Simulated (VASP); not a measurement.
# Sc7As (P6/mmm) in VASP: single point with PBE

Aim: the single point of Sc7As with PBE.

Everything below comes from runs of VASP 6.6.1. Logs are shortened: lines on timing, memory, paths and dates and some standing lists are left out, and cuts for length are marked.

## Step 1: The cell of the first run

Symmetry: P6/mmm, No. 191, hexagonal system. Conventional cell: a = 6.101 Å, b = 6.101 Å, c = 5.840 Å, α = 90.00°, β = 90.00°, γ = 120.00°. Within 3.8 Å of Sc (site symmetry mmm) lie 8 Sc at 2.92 to 3.05 Å. Within 3.8 Å of Sc (site symmetry mmm) lie 6 Sc at 2.92 to 3.05 Å and 2 As at 3.05 Å. Within 3.8 Å of Sc (site symmetry 6/mmm) lie 2 As at 2.92 Å and 6 Sc at 3.05 Å. Within 3.8 Å of As (site symmetry 6/mmm) lie 8 Sc at 2.92 to 3.05 Å.

The cell was generated, and may not be a known phase.

## Step 2: Single point, PBE

INCAR

```
SYSTEM = Sc7As
  ALGO = Normal
  EDIFF = 1E-6
  ENCUT = 520
  GGA = PE
  ISIF = 2
  ISMEAR = 0
  LASPH = .True.
  LCHARG = .False.
  LREAL = .False.
  LWAVE = .False.
  NBANDS = 51
  NELM = 60
  PREC = Accurate
  SIGMA = 0.2
```

KPOINTS

```
k-points
0
Gamma
  3 3 3
  0 0 0
```

POSCAR

```
Sc7As
1.0
    6.1005404577     -0.0000000030      0.0000000000
   -3.0502702263      5.2832230147      0.0000000000
    0.0000000000      0.0000000000      5.8395190811
Sc As
7 1
Direct
    0.5000000000      0.0000000000      0.5000000000
    0.0000000000      0.5000000000      0.5000000000
    0.5000000000      0.5000000000      0.5000000000
    0.5000000000      0.0000000000      0.0000000000
    0.0000000000      0.5000000000      0.0000000000
    0.5000000000      0.5000000000      0.0000000000
    0.0000000000      0.0000000000      0.5000000000
    0.0000000000      0.0000000000      0.0000000000
```

Potentials or basis: VASP PAW PBE potentials, release 64 (Sc_sv, As).

Started as:

```sh
$ cat potpaw_PBE.64/Sc_sv/POTCAR potpaw_PBE.64/As/POTCAR > POTCAR
$ mpirun -np 1 vasp_std > vasp.out
```

OUTCAR:

```text
SYSTEM = Sc7As
   EDIFF = 1E-6
   ENCUT = 520
   GGA = PE
   ISIF = 2
   ISMEAR = 0
   LASPH = .True.
   LREAL = .False.
   NELM = 60
   PREC = Accurate

 ion  position               nearest neighbor table
   1  0.500  0.000  0.500-   4 2.92   4 2.92   2 3.05   2 3.05   7 3.05   7 3.05   3 3.05   3 3.05

   2  0.000  0.500  0.500-   5 2.92   5 2.92   1 3.05   1 3.05   3 3.05   3 3.05   7 3.05   7 3.05

   3  0.500  0.500  0.500-   6 2.92   6 2.92   7 3.05   7 3.05   2 3.05   2 3.05   1 3.05   1 3.05
[... 7 lines left out ...]
   7  0.000  0.000  0.500-   8 2.92   8 2.92   3 3.05   3 3.05   1 3.05   1 3.05   2 3.05   2 3.05

   8  0.000  0.000  0.000-   7 2.92   7 2.92   6 3.05   6 3.05   4 3.05   4 3.05   5 3.05   5 3.05

  LATTYP: Found a hexagonal cell.
 ALAT       =     6.1005404577
 C/A-ratio  =     0.9572134013

  Lattice vectors:

 A1 = (   6.1005404577,  -0.0000000030,   0.0000000000)
 A2 = (  -3.0502702263,   5.2832230147,   0.0000000000)
 A3 = (   0.0000000000,   0.0000000000,   5.8395190811)

Analysis of symmetry for initial positions (statically):
=====================================================================
 Subroutine PRICEL returns:
 Original cell was already a primitive cell.

 Routine SETGRP: Setting up the symmetry group for a
 hexagonal supercell.

 Subroutine GETGRP returns: Found 24 space group operations
 (whereof 24 operations were pure point group operations)
 out of a pool of 24 trial point group operations.

The static configuration has the point symmetry D_6h.

Analysis of symmetry for dynamics (positions and initial velocities):
=====================================================================
 Subroutine PRICEL returns:
 Original cell was already a primitive cell.

 Routine SETGRP: Setting up the symmetry group for a
 hexagonal supercell.

 Subroutine GETGRP returns: Found 24 space group operations
 (whereof 24 operations were pure point group operations)
 out of a pool of 24 trial point group operations.

The dynamic configuration has the point symmetry D_6h.

 Subroutine INISYM returns: Found 24 space group operations
 (whereof 24 operations are pure point group operations),
 and found     1 'primitive' translations

----------------------------------------------------------------------------------------
[... 88 lines left out ...]
   EDIFFG = 0.1E-04   stopping-criterion for IOM
   NSW    =      0    number of steps for IOM
   IBRION =     -1    ionic relax: 0-MD 1-quasi-New 2-CG
   NFREE  =      0    steps in history (QN), initial steepest desc. (CG)
   ISIF   =      2    stress and relaxation
   ISYM   =      2    0-nonsym 1-usesym 2-fastsym
   POTIM  = 0.5000    time-step for ionic-motion
   TEBEG  =    0.0;   TEEND  =   0.0 temperature during run
   PSTRESS=    0.0 pullay stress
   NELECT =      82.0000    total number of electrons
   NUPDOWN=      -1.0000    fix difference up-down
   EMIN   =  10.00;   EMAX   =-10.00  energy-range for DOS
   EFERMI =   0.00;   METHOD = LEGACY
   ISMEAR =     0;   SIGMA  =   0.20  broadening in eV -4-tet -1-fermi 0-gaus
   EFERMI_NEDOS =   21; number of points for ismear=-14 and -15
   IALGO  =     38    algorithm
   IMIX   =      4    mixing-type and parameters
     AMIX     =   0.40;   BMIX     =  1.00
     AMIX_MAG =   1.60;   BMIX_MAG =  1.00
  volume/ion in A,a.u.               =      23.53       158.76
  Fermi-wavevector in a.u.,A,eV,Ry     =   1.241075  2.345292 20.956605  1.540267
  Thomas-Fermi vector in A             =   2.375488
   LORBIT       =      0    0 simple, 1 ext, 2 COOP (PROOUT), +10 PAW based schemes
   GGA     = PE    functional components
   LHFCALC =     F    Hartree Fock is set to
   AEXX    =    0.0000 exact exchange contribution
   IVDW    =     0    specifies the selected vdW correction
   LEPSILON=     F    determine dielectric tensor
   LRPA    =     F    only Hartree local field effects (RPA)
 non-spin polarized calculation
 Gauss-broadening in eV      SIGMA  =   0.20
  energy-cutoff  :      520.00
  volume of cell :      188.21
 maximum number of plane-waves:      5097
 NGX is ok and might be reduce to    48

 number of electron      81.9999972 magnetization

 Free energy of the ion-electron system (eV)
  ---------------------------------------------------
  ext. energy  EPLUGINS =         0.00000000
  ---------------------------------------------------
  free energy    TOTEN  =       -47.34207999 eV

  energy without entropy =      -47.05054899  energy(sigma->0) =      -47.19631449

 E-fermi :   4.1238     XC(G=0):  -9.9814

 val. band max:        4.1087155703   @ k =   0.3333  -0.0000   0.3333
 cond. band min:       4.1694113025   @ k =   0.3333  -0.0000   0.0000
 fundamental gap:      0.0606957322
 Fermi energy:         4.1237858845

 k-point     1 :       0.0000    0.0000    0.0000
  band No.  band energies     occupation
      1     -45.5205      2.00000
      2     -45.4536      2.00000
      3     -45.4536      2.00000
      4     -45.1968      2.00000
      5     -45.1119      2.00000
      6     -45.1052      2.00000
[... 313 lines left out ...]
     50       5.0519      0.00000
     51       5.0519      0.00000

------------------------ aborting loop because EDIFF is reached ----------------------------------------

  FORCE on cell =-STRESS in cart. coord.  units (eV):
  Direction    XX          YY          ZZ          XY          YZ          ZX
  --------------------------------------------------------------------------------------
  -------------------------------------------------------------------------------------
  Total       -0.0250640     -0.0250640      0.2199064      0.0000000      0.0000000      0.0000000
  in kB       -0.2133616     -0.2133616      1.8719924      0.0000000      0.0000000      0.0000000
  external PRESSURE =       0.4817564 kB  Pullay stress =       0.0000000 kB

 VOLUME and BASIS-vectors are now :
 -----------------------------------------------------------------------------
  energy-cutoff  :      520.00
  volume of cell :      188.21
      direct lattice vectors                 reciprocal lattice vectors
     6.100540458 -0.000000003  0.000000000     0.163919903  0.094639200  0.000000000
    -3.050270226  5.283223015  0.000000000     0.000000000  0.189278400  0.000000000
     0.000000000  0.000000000  5.839519081     0.000000000  0.000000000  0.171246979

 POSITION                                       TOTAL-FORCE (eV/Angst)
 -----------------------------------------------------------------------------------
      3.05027     -0.00000      2.91976         0.000000      0.000000      0.000000
     -1.52514      2.64161      2.91976        -0.000000      0.000000      0.000000
      1.52514      2.64161      2.91976         0.000000      0.000000      0.000000
      3.05027     -0.00000      0.00000        -0.000000      0.000000      0.000000
     -1.52514      2.64161      0.00000        -0.000000      0.000000      0.000000
      1.52514      2.64161      0.00000         0.000000      0.000000      0.000000
      0.00000      0.00000      2.91976        -0.000000      0.000000      0.000000
      0.00000      0.00000      0.00000        -0.000000      0.000000      0.000000
 -----------------------------------------------------------------------------------
    total drift:                               -0.000000      0.000000      0.000000

  FREE ENERGIE OF THE ION-ELECTRON SYSTEM (eV)
  ---------------------------------------------------
  free  energy   TOTEN  =       -47.3420799860 eV

  energy  without entropy=      -47.0505489889  energy(sigma->0) =      -47.19631449
```

It took 50 s on 1 thread of Intel Xeon 6975P-C (Granite Rapids), shared host; peak memory 0.32 GiB.

What came out:

```yaml
Free_energy: -47.3421 eV
Pressure: 0.0 GPa
Band_gap_on_the_k_mesh: zero (bands 41 and 42 overlap by 0.63 eV)
```

Levels at points of the mesh, in eV from the Fermi level:
```tsv
k point	band 39	band 40	band 41	band 42	band 43	band 44
(0.00, 0.00, 0.00)	-1.24	-0.63	-0.43	-0.05	-0.05	0.16
```

Caveat: the k points lie up to 0.40 Å⁻¹ apart, too coarse for converged energies and pressures of a metal.

The gap in the log of VASP goes by the Fermi energy; the results here count the filled bands.